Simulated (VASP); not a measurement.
# Ba (P6/mmm) in VASP: single point with PBEsol

Aim: the single point of Ba with PBEsol.

Everything below comes from runs of VASP 6.6.1. Logs are shortened: lines on timing, memory, paths and dates and some standing lists are left out, and cuts for length are marked.

### 1 The cell of the first run

The structure is hexagonal, space group P6/mmm (No. 191). The conventional cell has a = 4.770 Å, b = 4.770 Å, c = 8.100 Å, α = 90.00°, β = 90.00°, γ = 120.00°.

This isn't the form of Ba at room conditions, which is bcc.

### 2 Single point, PBEsol

File INCAR:

```
ALGO = Normal ; EDIFF = 1E-6
ENCUT = 500 ; GGA = PS
GGA_COMPAT = False ; ISIF = 2
ISMEAR = -1 ; LASPH = True
LCHARG = False ; LREAL = False
LWAVE = False ; NBANDS = 11
NELM = 120 ; PREC = Accurate
SIGMA = 0.1
```

File KPOINTS:

```
k-points
0
Gamma
  6 6 4
```

File POSCAR:

```
Ba
1.0
    4.7700000000      0.0000000000      0.0000000000
   -2.3850000000      4.1309410000      0.0000000000
    0.0000000000      0.0000000000      8.1000000000
Ba
1
Direct
    0.0000000000      0.0000000000      0.0000000000
```

Potentials or basis: VASP PAW PBE potentials, release 64 (Ba_sv).

The run is started by

```console
$ cat potpaw_PBE.64/Ba_sv/POTCAR > POTCAR
$ mpirun -np 1 vasp_std > vasp.out
```

OUTCAR:

```text
EDIFF = 1E-6
   ENCUT = 500
   GGA = PS
   ISIF = 2
   ISMEAR = -1
   LASPH = True
   LREAL = False
   NELM = 120
   PREC = Accurate

 ion  position               nearest neighbor table
   1  0.000  0.000  0.000-

  LATTYP: Found a hexagonal cell.
 ALAT       =     4.7700000000
 C/A-ratio  =     1.6981132075

  Lattice vectors:

 A1 = (   4.7700000000,   0.0000000000,   0.0000000000)
 A2 = (  -2.3850000000,   4.1309410000,   0.0000000000)
 A3 = (   0.0000000000,   0.0000000000,   8.1000000000)

Analysis of symmetry for initial positions (statically):
=====================================================================
 Subroutine PRICEL returns:
 Original cell was already a primitive cell.

 Routine SETGRP: Setting up the symmetry group for a
 hexagonal supercell.

 Subroutine GETGRP returns: Found 24 space group operations
 (whereof 24 operations were pure point group operations)
 out of a pool of 24 trial point group operations.

The static configuration has the point symmetry D_6h.

Analysis of symmetry for dynamics (positions and initial velocities):
=====================================================================
 Subroutine PRICEL returns:
 Original cell was already a primitive cell.

 Routine SETGRP: Setting up the symmetry group for a
 hexagonal supercell.

 Subroutine GETGRP returns: Found 24 space group operations
 (whereof 24 operations were pure point group operations)
 out of a pool of 24 trial point group operations.

The dynamic configuration has the point symmetry D_6h.

 Subroutine INISYM returns: Found 24 space group operations
 (whereof 24 operations are pure point group operations),
 and found     1 'primitive' translations

----------------------------------------------------------------------------------------

                                     Primitive cell

  volume of cell :     159.6072

  direct lattice vectors                    reciprocal lattice vectors
     4.770000000  0.000000000  0.000000000     0.209643606  0.121037797  0.000000000
    -2.385000000  4.130941000  0.000000000     0.000000000  0.242075595  0.000000000
     0.000000000  0.000000000  8.100000000     0.000000000  0.000000000  0.123456790

  length of vectors
     4.770000000  4.769999848  8.100000000     0.242075587  0.242075595  0.123456790

  position of ions in fractional coordinates (direct lattice)
     0.000000000  0.000000000  0.000000000

  ion indices of the primitive-cell ions
   primitive index   ion index
                 1           1

----------------------------------------------------------------------------------------

 KPOINTS: k-points

Automatic generation of k-mesh.
 Grid dimensions read from file:
 generate k-points for:    6    6    4

 Generating k-lattice:

  Cartesian coordinates                     Fractional coordinates (reciprocal lattice)
     0.034940601  0.020172966  0.000000000     0.166666667  0.000000000  0.000000000
     0.000000000  0.040345932  0.000000000     0.000000000  0.166666667  0.000000000
     0.000000000  0.000000000  0.030864198     0.000000000  0.000000000  0.250000000

  Length of vectors
     0.040345931  0.040345932  0.030864198

  Shift w.r.t. Gamma in fractional coordinates (k-lattice)
     0.000000000  0.000000000  0.000000000

 Subroutine IBZKPT returns following result:
 ===========================================

 Found     21 irreducible k-points:

 Following reciprocal coordinates:
            Coordinates               Weight
  0.000000  0.000000  0.000000      1.000000
  0.166667  0.000000  0.000000      6.000000
  0.333333  0.000000  0.000000      6.000000
  0.500000  0.000000  0.000000      3.000000
  0.166667  0.166667  0.000000      6.000000
  0.333333  0.166667  0.000000     12.000000
[... 13 lines left out ...]
  0.333333  0.166667  0.500000     12.000000
  0.333333  0.333333  0.500000      2.000000
   k-points           NKPTS =     21   k-points in BZ     NKDIM =     21   number of bands    NBANDS=     11
   number of dos      NEDOS =    301   number of ions     NIONS =      1
   total plane-waves  NPLWV =  77760
   dimension x,y,z NGX =    36 NGY =   36 NGZ =   60
   dimension x,y,z NGXF=    72 NGYF=   72 NGZF=  120
   ions per type =               1
   NGX,Y,Z   is equivalent  to a cutoff of  12.55, 12.55, 12.31 a.u.
   NGXF,Y,Z  is equivalent  to a cutoff of  25.09, 25.09, 24.63 a.u.
 SYSTEM =  unknown system
   PREC   = accura    normal or accurate (medium, high low for compatibility)
   ISTART =      0    job   : 0-new  1-cont  2-samecut
   ICHARG =      2    charge: 1-file 2-atom 10-const
   ISPIN  =      1    spin polarized calculation?
   LNONCOLLINEAR =      F non collinear calculations
   LSORBIT =      F    spin-orbit coupling
   LASPH  =      T    aspherical Exc in radial PAW
   ENCUT  =  500.0 eV  36.75 Ry    6.06 a.u.   8.70  8.70 14.77*2*pi/ulx,y,z
   NELM   =    120;   NELMIN=  2; NELMDL= -5     # of ELM steps
   EDIFF  = 0.1E-05   stopping-criterion for ELM
   LREAL  =      F    real-space projection
   EDIFFG = 0.1E-04   stopping-criterion for IOM
   NSW    =      0    number of steps for IOM
   IBRION =     -1    ionic relax: 0-MD 1-quasi-New 2-CG
   NFREE  =      0    steps in history (QN), initial steepest desc. (CG)
   ISIF   =      2    stress and relaxation
   ISYM   =      2    0-nonsym 1-usesym 2-fastsym
   POTIM  = 0.5000    time-step for ionic-motion
   TEBEG  =    0.0;   TEEND  =   0.0 temperature during run
   PSTRESS=    0.0 pullay stress
   NELECT =      10.0000    total number of electrons
   NUPDOWN=      -1.0000    fix difference up-down
   EMIN   =  10.00;   EMAX   =-10.00  energy-range for DOS
   EFERMI =   0.00;   METHOD = LEGACY
   ISMEAR =    -1;   SIGMA  =   0.10  broadening in eV -4-tet -1-fermi 0-gaus
   EFERMI_NEDOS =   21; number of points for ismear=-14 and -15
   IALGO  =     38    algorithm
   IMIX   =      4    mixing-type and parameters
     AMIX     =   0.40;   BMIX     =  1.00
     AMIX_MAG =   1.60;   BMIX_MAG =  1.00
  volume/ion in A,a.u.               =     159.61      1077.08
  Fermi-wavevector in a.u.,A,eV,Ry     =   0.650216  1.228729  5.752275  0.422780
  Thomas-Fermi vector in A             =   1.719422
   LORBIT       =      0    0 simple, 1 ext, 2 COOP (PROOUT), +10 PAW based schemes
   GGA     = PS    functional components
   LHFCALC =     F    Hartree Fock is set to
   AEXX    =    0.0000 exact exchange contribution
   IVDW    =     0    specifies the selected vdW correction
   LEPSILON=     F    determine dielectric tensor
   LRPA    =     F    only Hartree local field effects (RPA)
 non-spin polarized calculation
  energy-cutoff  :      500.00
  volume of cell :      159.61
 maximum number of plane-waves:      4070
 NGX is ok and might be reduce to    36
   NGX = 17   NGY = 17   NGZ = 29

 number of electron      10.0000000 magnetization

 number of electron       9.9999999 magnetization

 Free energy of the ion-electron system (eV)
  ---------------------------------------------------
  ext. energy  EPLUGINS =         0.00000000
  ---------------------------------------------------
  free energy    TOTEN  =        -1.31073793 eV

  energy without entropy =       -1.24356396  energy(sigma->0) =       -1.27715094

 E-fermi :  -0.5649     XC(G=0):  -4.6187

 val. band max:       -0.6193073855   @ k =   0.0000   0.0000   0.5000
 cond. band min:      -0.5366843426   @ k =   0.1667   0.0000   0.5000
 fundamental gap:      0.0826230429
 Fermi energy:        -0.5648537480

 k-point     1 :       0.0000    0.0000    0.0000
  band No.  band energies     occupation
      1     -30.4543      2.00000
      2     -15.7196      2.00000
      3     -15.3931      2.00000
      4     -15.3931      2.00000
      5      -2.6449      2.00000
      6      -0.3425      0.19531
      7       0.3859      0.00015
      8       0.7922      0.00000
      9       0.7922      0.00000
     10       1.8703      0.00000
     11       1.8703      0.00000

 k-point     2 :       0.1667    0.0000    0.0000
  band No.  band energies     occupation
      1     -30.4518      2.00000
      2     -15.7140      2.00000
      3     -15.4372      2.00000
      4     -15.4036      2.00000
      5      -2.2949      2.00000
      6      -0.1302      0.02558
      7       0.1908      0.00105
      8       0.4271      0.00010
      9       1.1226      0.00000
     10       1.7519      0.00000
     11       2.0964      0.00000

 k-point     3 :       0.3333    0.0000    0.0000
  band No.  band energies     occupation
      1     -30.4467      2.00000
      2     -15.7029      2.00000
      3     -15.5234      2.00000
      4     -15.4245      2.00000
      5      -1.4766      1.99978
      6      -0.1051      0.01994
      7      -0.0916      0.01745
      8       0.5054      0.00004
      9       1.5406      0.00000
     10       2.0202      0.00000
     11       2.4741      0.00000

 k-point     4 :       0.5000    0.0000    0.0000
  band No.  band energies     occupation
      1     -30.4441      2.00000
      2     -15.6973      2.00000
      3     -15.5655      2.00000
      4     -15.4348      2.00000
      5      -1.0831      1.98883
      6      -0.2267      0.06577
      7       0.1957      0.00099
      8       0.5226      0.00004
      9       1.4452      0.00000
     10       2.6372      0.00000
     11       2.8144      0.00000
[... 197 lines left out ...]
 k-point    19 :       0.1667    0.1667    0.5000
  band No.  band energies     occupation
      1     -30.4480      2.00000
      2     -15.7057      2.00000
      3     -15.4939      2.00000
      4     -15.4277      2.00000
      5      -1.5398      1.99988
      6      -0.4157      0.36729
      7       0.0210      0.00569
      8       0.6910      0.00001
      9       1.3637      0.00000
     10       1.5385      0.00000
     11       1.8044      0.00000

 k-point    20 :       0.3333    0.1667    0.5000
  band No.  band energies     occupation
      1     -30.4441      2.00000
      2     -15.6973      2.00000
      3     -15.5438      2.00000
      4     -15.4574      2.00000
      5      -0.7782      1.78825
      6      -0.2642      0.09429
      7      -0.0105      0.00779
      8       0.8814      0.00000
      9       0.9139      0.00000
     10       1.9090      0.00000
     11       2.8130      0.00000

 k-point    21 :       0.3333    0.3333    0.5000
  band No.  band energies     occupation
      1     -30.4429      2.00000
      2     -15.6945      2.00000
      3     -15.5142      2.00000
      4     -15.5142      2.00000
      5      -0.1247      0.02422
      6      -0.1247      0.02422
      7       0.1726      0.00125
      8       0.1726      0.00125
      9       0.8686      0.00000
     10       2.3557      0.00000
     11       2.3682      0.00000

------------------------ aborting loop because EDIFF is reached ----------------------------------------

  FORCE on cell =-STRESS in cart. coord.  units (eV):
  Direction    XX          YY          ZZ          XY          YZ          ZX
  --------------------------------------------------------------------------------------
  -------------------------------------------------------------------------------------
  Total       -0.8950563     -0.8950562     -0.2349710      0.0000000     -0.0000000      0.0000000
  in kB       -8.9848023     -8.9848016     -2.3586982      0.0000000     -0.0000000      0.0000000
  external PRESSURE =      -6.7761007 kB  Pullay stress =       0.0000000 kB

 VOLUME and BASIS-vectors are now :
 -----------------------------------------------------------------------------
  energy-cutoff  :      500.00
  volume of cell :      159.61
      direct lattice vectors                 reciprocal lattice vectors
     4.770000000  0.000000000  0.000000000     0.209643606  0.121037797  0.000000000
    -2.385000000  4.130941000  0.000000000     0.000000000  0.242075595  0.000000000
     0.000000000  0.000000000  8.100000000     0.000000000  0.000000000  0.123456790

 POSITION                                       TOTAL-FORCE (eV/Angst)
 -----------------------------------------------------------------------------------
      0.00000      0.00000      0.00000         0.000000      0.000000      0.000000
 -----------------------------------------------------------------------------------
    total drift:                                0.000000      0.000000      0.000000

  FREE ENERGIE OF THE ION-ELECTRON SYSTEM (eV)
  ---------------------------------------------------
  free  energy   TOTEN  =        -1.3107379252 eV

  energy  without entropy=       -1.2435639565  energy(sigma->0) =       -1.27715094
```

Wall time 39 s (1 thread of Intel Xeon 8259CL, shared host); peak memory 0.25 GiB.

What came out:

```yaml
Free_energy: -1.3107 eV
Pressure: -0.7 GPa
Band_gap_on_the_k_mesh: zero (bands 5 and 6 overlap by 0.49 eV)
```

Stress tensor (GPa, compression positive):
```
-0.90  0.00  0.00
 0.00 -0.90  0.00
 0.00  0.00 -0.24
```

Levels at points of the mesh, in eV from the Fermi level:
| k point | band 1 | band 2 | band 3 | band 4 | band 5 | band 6 | band 7 | band 8 | band 9 | band 10 |
| --- | --- | --- | --- | --- | --- | --- | --- | --- | --- | --- |
| (0.00, 0.00, 0.00) | -29.89 | -15.15 | -14.83 | -14.83 | -2.08 | 0.22 | 0.95 | 1.36 | 1.36 | 2.44 |
| (0.50, 0.00, 0.00) | -29.88 | -15.13 | -15.00 | -14.87 | -0.52 | 0.34 | 0.76 | 1.09 | 2.01 | 3.20 |
| (0.00, 0.00, 0.50) | -29.89 | -15.15 | -14.83 | -14.83 | -1.98 | -0.05 | 0.86 | 1.36 | 1.36 | 2.42 |
| (0.50, 0.00, 0.50) | -29.88 | -15.13 | -15.00 | -14.87 | -0.48 | 0.19 | 0.94 | 1.42 | 1.98 | 2.13 |

Caveat: the PAW data sets were made with another functional, which shifts forces and pressure a little; spin-orbit coupling is left out, which moves the levels of the heavy elements.

The gap in the log of VASP goes by the Fermi energy; the results here count the filled bands.